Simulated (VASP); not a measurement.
# Yb (Pm-3m) in VASP: notebook

Runs on Yb. Level: PBE. Tasks: electric field gradients.

All numbers are computed with VASP 6.6.1; they aren't measurements. Logs are shortened: lines on timing, memory, paths and dates and some standing lists are left out, and cuts for length are marked.

### 1 The cell of the first run

Symmetry: Pm-3m, No. 221, cubic system. The conventional cell has a = 3.365 Å, b = 3.365 Å, c = 3.365 Å, α = 90.00°, β = 90.00°, γ = 90.00°. Within 4.4 Å of Yb (site symmetry m-3m) lie 6 Yb at 3.36 Å.

This isn't the form of Yb at room conditions, which is fcc.

### 2 Electric field gradients, PBE (38.10 Å³/atom)

File INCAR:

```
PREC = Accurate
ENCUT = 520
EDIFF = 1E-8
ISMEAR = -1
SIGMA = 0.05
LREAL = False
LASPH = True
NELM = 60
ALGO = Normal
ISIF = 2
LWAVE = False
LCHARG = False
GGA = PE
LEFG = True
NBANDS = 18
```

File KPOINTS:

```
regular mesh
0
Gamma
  10 10 10
```

File POSCAR:

```
Yb
1.0
    3.3648210942      0.0000000000      0.0000000000
    0.0000000000      3.3648210942      0.0000000000
    0.0000000000      0.0000000000      3.3648210942
Yb
1
Direct
    0.0000000000      0.0000000000      0.0000000000
```

Potentials or basis: VASP PAW PBE potentials, release 64 (Yb).

Run with:

```console
> cat potpaw_PBE.64/Yb/POTCAR > POTCAR
> mpirun -np 1 vasp_std > vasp.out
```

OUTCAR:

```text
PREC = Accurate
   ENCUT = 520
   EDIFF = 1E-8
   ISMEAR = -1
   LREAL = False
   LASPH = True
   NELM = 60
   ISIF = 2
   GGA = PE

 ion  position               nearest neighbor table
   1  0.000  0.000  0.000-

  LATTYP: Found a simple cubic cell.
 ALAT       =     3.3648210942

  Lattice vectors:

 A1 = (   3.3648210942,   0.0000000000,   0.0000000000)
 A2 = (   0.0000000000,   3.3648210942,   0.0000000000)
 A3 = (   0.0000000000,   0.0000000000,   3.3648210942)

Analysis of symmetry for initial positions (statically):
=====================================================================
 Subroutine PRICEL returns:
 Original cell was already a primitive cell.

 Routine SETGRP: Setting up the symmetry group for a
 simple cubic supercell.

 Subroutine GETGRP returns: Found 48 space group operations
 (whereof 48 operations were pure point group operations)
 out of a pool of 48 trial point group operations.

The static configuration has the point symmetry O_h .

Analysis of symmetry for dynamics (positions and initial velocities):
=====================================================================
 Subroutine PRICEL returns:
 Original cell was already a primitive cell.

 Routine SETGRP: Setting up the symmetry group for a
 simple cubic supercell.

 Subroutine GETGRP returns: Found 48 space group operations
 (whereof 48 operations were pure point group operations)
 out of a pool of 48 trial point group operations.

The dynamic configuration has the point symmetry O_h .

 Subroutine INISYM returns: Found 48 space group operations
 (whereof 48 operations are pure point group operations),
 and found     1 'primitive' translations

----------------------------------------------------------------------------------------

                                     Primitive cell

  volume of cell :      38.0966

  direct lattice vectors                    reciprocal lattice vectors
     3.364821094  0.000000000  0.000000000     0.297192621  0.000000000  0.000000000
[... 109 lines left out ...]
   GGA     = PE    functional components
   LHFCALC =     F    Hartree Fock is set to
   AEXX    =    0.0000 exact exchange contribution
   IVDW    =     0    specifies the selected vdW correction
   LEPSILON=     F    determine dielectric tensor
   LRPA    =     F    only Hartree local field effects (RPA)
 non-spin polarized calculation
  energy-cutoff  :      520.00
  volume of cell :       38.10
 maximum number of plane-waves:      1064
 NGX is ok and might be reduce to    28
   NGX = 13   NGY = 13   NGZ = 13

 number of electron      24.0000009 magnetization

 Free energy of the ion-electron system (eV)
  ---------------------------------------------------
  ext. energy  EPLUGINS =         0.00000000
  ---------------------------------------------------
  free energy    TOTEN  =        -3.06097821 eV

  energy without entropy =       -3.04272139  energy(sigma->0) =       -3.05184980

 E-fermi :   1.1685     XC(G=0):  -9.1601

 val. band max:        1.1631358740   @ k =   0.5000   0.5000   0.3000
 cond. band min:       1.1709674334   @ k =   0.5000   0.2000   0.2000
 fundamental gap:      0.0078315594
 Fermi energy:         1.1684993771

 k-point     1 :       0.0000    0.0000    0.0000
  band No.  band energies     occupation
      1     -50.6429      2.00000
      2     -22.8151      2.00000
      3     -22.8151      2.00000
      4     -22.8151      2.00000
      5      -3.5847      2.00000
      6       0.8127      1.99838
[... 481 lines left out ...]
      5      -1.7690      2.00000
      6       0.7560      1.99948
[... 10 lines left out ...]
     17       7.3317      0.00000
     18       9.2716      0.00000

 [... further k-points ...]

------------------------ aborting loop because EDIFF is reached ----------------------------------------

  FORCE on cell =-STRESS in cart. coord.  units (eV):
  Direction    XX          YY          ZZ          XY          YZ          ZX
  --------------------------------------------------------------------------------------
  -------------------------------------------------------------------------------------
  Total       -0.0179665     -0.0179665     -0.0179665      0.0000000     -0.0000000     -0.0000000
  in kB       -0.7555915     -0.7555915     -0.7555915      0.0000000     -0.0000000     -0.0000000
  external PRESSURE =      -0.7555915 kB  Pullay stress =       0.0000000 kB

 VOLUME and BASIS-vectors are now :
 -----------------------------------------------------------------------------
  energy-cutoff  :      520.00
  volume of cell :       38.10
      direct lattice vectors                 reciprocal lattice vectors
     3.364821094  0.000000000  0.000000000     0.297192621  0.000000000  0.000000000
     0.000000000  3.364821094  0.000000000     0.000000000  0.297192621  0.000000000
     0.000000000  0.000000000  3.364821094     0.000000000  0.000000000  0.297192621

 POSITION                                       TOTAL-FORCE (eV/Angst)
 -----------------------------------------------------------------------------------
      0.00000      0.00000      0.00000         0.000000      0.000000      0.000000
 -----------------------------------------------------------------------------------
    total drift:                               -0.000000     -0.000000     -0.000000

  FREE ENERGIE OF THE ION-ELECTRON SYSTEM (eV)
  ---------------------------------------------------
  free  energy   TOTEN  =        -3.0609782065 eV

  energy  without entropy=       -3.0427213901  energy(sigma->0) =       -3.05184980

 Electric field gradients (V/A^2)
---------------------------------------------------------------------
 ion       V_xx      V_yy      V_zz      V_xy      V_xz      V_yz
---------------------------------------------------------------------
   1      -0.000     0.000    -0.000    -0.000    -0.000    -0.000
---------------------------------------------------------------------

 Electric field gradients after diagonalization (V/A^2)
 (convention: |V_zz| > |V_xx| > |V_yy|)
----------------------------------------------------------------------
 ion       V_xx      V_yy      V_zz     asymmetry (V_yy - V_xx)/ V_zz
----------------------------------------------------------------------
   1      -0.000    -0.000     0.000       0.381
----------------------------------------------------------------------

           NMR quadrupolar parameters

 Cq : quadrupolar parameter    Cq=e*Q*V_zz/h
 eta: asymmetry parameters     (V_yy - V_xx)/ V_zz
 Q  : nuclear electric quadrupole moment in mb (millibarn)
----------------------------------------------------------------------
 ion       Cq(MHz)       eta       Q (mb)
----------------------------------------------------------------------
   1       0.000       0.381       1.000
----------------------------------------------------------------------
```

OSZICAR:

```text
N       E                     dE             d eps       ncg     rms          rms(c)
DAV:   1     0.121565628860E+03    0.12157E+03   -0.87130E+03  2552   0.900E+03
DAV:   2     0.138391560023E+02   -0.10773E+03   -0.10389E+03  2478   0.559E+02
DAV:   3    -0.709206011099E+00   -0.14548E+02   -0.14393E+02  2910   0.120E+02
[... 20 lines left out ...]
DAV:  24    -0.306097739740E+01    0.73602E-05   -0.33423E-05  3792   0.165E-01    0.653E-03
DAV:  25    -0.306097808140E+01   -0.68400E-06   -0.68674E-06  3810   0.290E-02    0.277E-03
DAV:  26    -0.306097817128E+01   -0.89884E-07   -0.27709E-07  3796   0.105E-02    0.290E-03
DAV:  27    -0.306097819531E+01   -0.24027E-07   -0.65652E-08  2536   0.681E-03    0.691E-04
DAV:  28    -0.306097820954E+01   -0.14224E-07   -0.63900E-09  1680   0.143E-03    0.807E-04
DAV:  29    -0.306097820655E+01    0.29868E-08   -0.18657E-09  1290   0.138E-03
   1 F= -.30609782E+01 E0= -.30518498E+01  d E =-.182568E-01
```

Run time: 5.4 min. Hardware: 1 thread of Intel Xeon 8259CL, shared host; peak memory 0.19 GiB.

Results:

| Quantity | Value |
| --- | --- |
| Free energy | -3.0610 eV |
| Pressure | -0.1 GPa |
| Band gap on the k mesh | zero (bands 12 and 13 overlap by 0.67 eV) |
| Largest electric field gradient by atom | zero within the noise of the run |

Levels at points of the mesh, in eV from the Fermi level:
```tsv
k point	band 9	band 10	band 11	band 12	band 13	band 14	band 15	band 16
(0.00, 0.00, 0.00)	-0.33	-0.33	-0.33	-0.27	0.71	0.71	6.72	6.72
(0.50, 0.00, 0.00)	-0.34	-0.29	-0.25	-0.25	0.01	1.49	4.01	4.01
(0.50, 0.50, 0.00)	-0.34	-0.32	-0.26	-0.25	0.67	3.33	3.33	4.64
(0.50, 0.50, 0.50)	-0.27	-0.27	-0.27	0.50	0.50	0.50	5.93	7.24
```

Caveat: spin-orbit coupling is left out, which moves the levels of the heavy elements. Spin polarisation is off, so any magnetic state and its effect on volume and gap are missing.

### 3 Electric field gradients, PBE

This run uses another cell than the first one, of 38.87 Å³/atom.

File INCAR:

```
ALGO     = Normal         # electronic algorithm
EDIFF    = 1E-8           # SCF threshold, eV
ENCUT    = 520            # plane-wave cutoff, eV
GGA      = PE             # functional
ISIF     = 2              # what is computed and relaxed
ISMEAR   = -1             # smearing method
LASPH    = T              # aspherical terms in the spheres
LCHARG   = F              # write CHGCAR
LEFG     = T            
LREAL    = F              # projectors in reciprocal space
LWAVE    = F              # write WAVECAR
NBANDS   = 18             # bands
NELM     = 60             # most SCF steps
PREC     = Accurate       # precision mode
SIGMA    = 0.05           # smearing width, eV
```

File KPOINTS:

```
k-points
0
Gamma
  10 10 10
```

File POSCAR:

```
Yb
1.0
    3.3875570615      0.0000000000      0.0000000000
    0.0000000000      3.3875570615      0.0000000000
    0.0000000000      0.0000000000      3.3875570615
Yb
1
Direct
    0.0000000000      0.0000000000      0.0000000000
```

Potentials or basis: VASP PAW PBE potentials, release 64 (Yb).

Run with:

```console
> cat potpaw_PBE.64/Yb/POTCAR > POTCAR
> mpirun -np 1 vasp_std > vasp.out
```

OUTCAR:

```text
EDIFF = 1E-8
   ENCUT = 520
   GGA = PE
   ISIF = 2
   ISMEAR = -1
   LASPH = T
   LREAL = F
   NELM = 60
   PREC = Accurate

 ion  position               nearest neighbor table
   1  0.000  0.000  0.000-

  LATTYP: Found a simple cubic cell.
 ALAT       =     3.3875570615

  Lattice vectors:

 A1 = (   3.3875570615,   0.0000000000,   0.0000000000)
 A2 = (   0.0000000000,   3.3875570615,   0.0000000000)
 A3 = (   0.0000000000,   0.0000000000,   3.3875570615)
[... 709 lines left out ...]
    total drift:                               -0.000000     -0.000000     -0.000000

  FREE ENERGIE OF THE ION-ELECTRON SYSTEM (eV)
  ---------------------------------------------------
  free  energy   TOTEN  =        -3.0607378506 eV

  energy  without entropy=       -3.0422020104  energy(sigma->0) =       -3.05146993

 Electric field gradients (V/A^2)
---------------------------------------------------------------------
 ion       V_xx      V_yy      V_zz      V_xy      V_xz      V_yz
---------------------------------------------------------------------
   1      -0.000    -0.000    -0.000     0.000     0.000     0.000
---------------------------------------------------------------------

 Electric field gradients after diagonalization (V/A^2)
 (convention: |V_zz| > |V_xx| > |V_yy|)
----------------------------------------------------------------------
 ion       V_xx      V_yy      V_zz     asymmetry (V_yy - V_xx)/ V_zz
----------------------------------------------------------------------
   1      -0.000    -0.000    -0.000      -0.265
----------------------------------------------------------------------

           NMR quadrupolar parameters

 Cq : quadrupolar parameter    Cq=e*Q*V_zz/h
 eta: asymmetry parameters     (V_yy - V_xx)/ V_zz
 Q  : nuclear electric quadrupole moment in mb (millibarn)
----------------------------------------------------------------------
 ion       Cq(MHz)       eta       Q (mb)
----------------------------------------------------------------------
   1      -0.000      -0.265       1.000
----------------------------------------------------------------------
```

OSZICAR:

```text
N       E                     dE             d eps       ncg     rms          rms(c)
DAV:   1     0.126351576464E+03    0.12635E+03   -0.87706E+03  2556   0.906E+03
DAV:   2     0.137744416020E+02   -0.11258E+03   -0.10871E+03  2550   0.576E+02
DAV:   3    -0.700070830825E+00   -0.14475E+02   -0.14305E+02  2948   0.119E+02
[... 22 lines left out ...]
DAV:  26    -0.306073780370E+01    0.20141E-05   -0.56733E-06  2844   0.841E-02    0.185E-02
DAV:  27    -0.306073785631E+01   -0.52608E-07   -0.65384E-07  3956   0.158E-02    0.808E-03
DAV:  28    -0.306073779553E+01    0.60782E-07   -0.29869E-08  2958   0.859E-03    0.136E-03
DAV:  29    -0.306073782590E+01   -0.30369E-07   -0.97165E-09  1676   0.193E-03    0.262E-03
DAV:  30    -0.306073784401E+01   -0.18118E-07   -0.10123E-08  1280   0.389E-03    0.169E-03
DAV:  31    -0.306073785058E+01   -0.65693E-08   -0.30476E-09  1264   0.189E-03
   1 F= -.30607379E+01 E0= -.30514699E+01  d E =-.185358E-01
```

stdout:

```text
POSCAR found type information on POSCAR Yb
 POSCAR found :  1 types and       1 ions
 scaLAPACK will be used
 LDA part: xc-table for (Slater+PW92), standard interpolation
 POSCAR, INCAR and KPOINTS ok, starting setup
 FFT: planning ... GRIDC
 FFT: planning ... GRID_SOFT
 FFT: planning ... GRID
 WAVECAR not read
 entering main loop
ion   1
```

Wall time 5.3 min (1 thread of Intel Xeon 8259CL, shared host); peak memory 0.19 GiB.

Results:

* Free energy: -3.0607 eV
* Pressure: -0.4 GPa
* Band gap on the k mesh: zero (bands 12 and 13 overlap by 0.70 eV)
* Largest electric field gradient by atom: zero within the noise of the run

Caveat: spin-orbit coupling is left out, which moves the levels of the heavy elements. Spin polarisation is off, so any magnetic state and its effect on volume and gap are missing.

[end of part 1 of 2]
